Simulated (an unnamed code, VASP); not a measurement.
## One calculation of Mg8H, two programs

File INCAR:

```
ALGO = Normal
EDIFF = 1E-6
EDIFFG = -0.025
ENCUT = 600
GGA = PE
IBRION = 2
ISIF = 3
ISMEAR = 0
LASPH = True
LCHARG = False
LREAL = False
LWAVE = False
NELM = 100
NSW = 90
PREC = Accurate
SIGMA = 0.1
```

File KPOINTS:

```
k-points
0
Gamma
  6 6 6
```

POSCAR

```
Mg8H
1.0
   -3.7948219534      3.8229625932      3.2442294898
    3.7948219534     -3.8229625932      3.2442294898
    3.7948219534      3.8229625932     -3.2442294898
Mg H
8 1
Direct
   -0.0105034374      0.0412368712      0.0307334339
    0.0385960388     -0.0050362690      0.5436323078
   -0.0426924497      0.5033933549     -0.0460858045
   -0.0105034374      0.4587631288      0.4482596914
    0.4505208406     -0.0033933549     -0.0460858045
    0.5000384775     -0.0435523828      0.4564860947
    0.5000384775      0.5435523828      0.0435908603
    0.5486685767      0.5050362690      0.5436323078
    0.1508369133      0.2500000000      0.4008369133
```

Input for the unnamed code:

```yaml
crystal:
  lattice:
    - [-3.7948219534, 3.8229625932, 3.2442294898]
    - [3.7948219534, -3.8229625932, 3.2442294898]
    - [3.7948219534, 3.8229625932, -3.2442294898]
  atoms:
    - { symbol: Mg, position: [-0.0105034374, 0.0412368712, 0.0307334339] }
    - { symbol: Mg, position: [0.0385960388, -0.005036269, 0.5436323078] }
    - { symbol: Mg, position: [-0.0426924497, 0.5033933549, -0.0460858045] }
    - { symbol: Mg, position: [-0.0105034374, 0.4587631288, 0.4482596914] }
    - { symbol: Mg, position: [0.4505208406, -0.0033933549, -0.0460858045] }
    - { symbol: Mg, position: [0.5000384775, -0.0435523828, 0.4564860947] }
    - { symbol: Mg, position: [0.5000384775, 0.5435523828, 0.0435908603] }
    - { symbol: Mg, position: [0.5486685767, 0.505036269, 0.5436323078] }
    - { symbol: H, position: [0.1508369133, 0.25, 0.4008369133] }
basis:
  ecutwfc: 420
kpoints:
  mp_grid: { grid: [6, 6, 6] }
hamiltonian:
  xc: pbe
scf:
  occupations: { method: gaussian, width: 0.1 }
output:
  forces: true
  stress: true
  eigenvalues: true
relax:
  adjacent_minimum: "off"
  f_tol: 0.025
  max_steps: 70
  cell: { stress_tol: 0.12 }
```

Alike in both runs: task relaxation of cell and atoms; functional PBE; k mesh 6 × 6 × 6; occupations gaussian, width 0.1 eV; no spin polarisation.

|  | VASP | unnamed code |
| --- | --- | --- |
| version | VASP 6.6.1 | unnamed code |
| potentials or method | VASP PAW PBE potentials, release 64 (Mg, H) | scalar-relativistic, plane waves, PAW |
| plane-wave cutoff (eV) | 600 | 420 |
| valence electrons in the cell | 17 | 81 |

|  | VASP | unnamed code | unnamed code less VASP |
| --- | --- | --- | --- |
| gap on the k mesh at the Fermi level, each at its own relaxed structure (eV) | none | none | - |
| relaxed volume (Å³/atom) | 20.79 | 20.91 | +0.115 |
| relaxed length of the cell vector where the two differ most in proportion (Å) | 6.276 | 6.288 | +0.0113 |

A gap of «none» marks a metal or a gap that the smearing closes. VASP's potentials hold 17 valence electrons a cell and the unnamed code's 81, so a difference there can come from the potentials and not from the codes.

Noted on VASP's run: too few bands were computed for a metal, which touches its energy and stress.

Run times:

|  | unnamed code | VASP |
| --- | --- | --- |
| wall time | 71 s | not given |
| run on | 2 threads | 1 core |
| processor | Arm Neoverse V1 | Intel Xeon 6975P-C (Granite Rapids) |
| launch command | `dft run input.yaml --threads 2 --pin off --max-ram 5120MiB --backend cpu --events-out ev --progress --plain --runs-dir out` | `mpirun -np 1 vasp_std > vasp.out` |

Each run was timed once on a host shared with other jobs, which can slow it. The unnamed code's time covers its whole relaxation, of 4 steps. The unnamed code was a development build.
